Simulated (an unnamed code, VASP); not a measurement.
ScAl3As4: VASP beside the unnamed code

```
Sc Al As
1.0
     5.37708    0.00000    0.00000
     0.00000    5.37708    0.00000
     0.00000    0.00000    5.37708
Sc Al As
1 3 4
Direct
  0.00000 0.00000 0.00000
  0.50000 0.00000 0.50000
  0.50000 0.50000 0.00000
  0.00000 0.50000 0.50000
  0.50000 0.00000 0.00000
  0.50000 0.50000 0.50000
  0.00000 0.50000 0.00000
  0.00000 0.00000 0.50000
```

Alike in both runs: functional PBE; k mesh 3 × 3 × 3; occupations gaussian, width 0.2 eV; no spin polarisation.

The unnamed code relaxed the structure, and its values are those at the end. VASP's run is a single point on that final structure, the one shown.

```csv
,VASP,unnamed code
version,VASP 6.6.1,unnamed code
potentials or method,"VASP PAW PBE potentials, release 64 (Sc_sv, Al, As)","scalar-relativistic, plane waves, PAW"
plane-wave cutoff (eV),500,420
valence electrons in the cell,40,80
```

The unnamed code gave:

| Property | Result |
| --- | --- |
| gap on the k mesh at the Fermi level (eV) | none |
| pressure (GPa) | -0.1 |

What did VASP give for the same quantities?

gap on the k mesh at the Fermi level (eV): none; pressure (GPa): 0.2.

A gap of «none» marks a metal or a gap that the smearing closes. VASP's potentials hold 40 valence electrons a cell and the unnamed code's 80, so a difference there can come from the potentials and not from the codes.

The k mesh is coarse, so the values compare programs but aren't converged.

Run times:

- unnamed code: 16 s of wall time on 1 thread of an Arm Neoverse N1, started by `dft run input.yaml --threads 1 --pin off --max-ram 2560MiB --backend cpu --events-out ev --progress --plain --runs-dir out`.

Each run was timed once on a host shared with other jobs, which can slow it. The unnamed code's time covers its whole relaxation, of 4 steps. The unnamed code was a development build. These times show the scale of the cost.
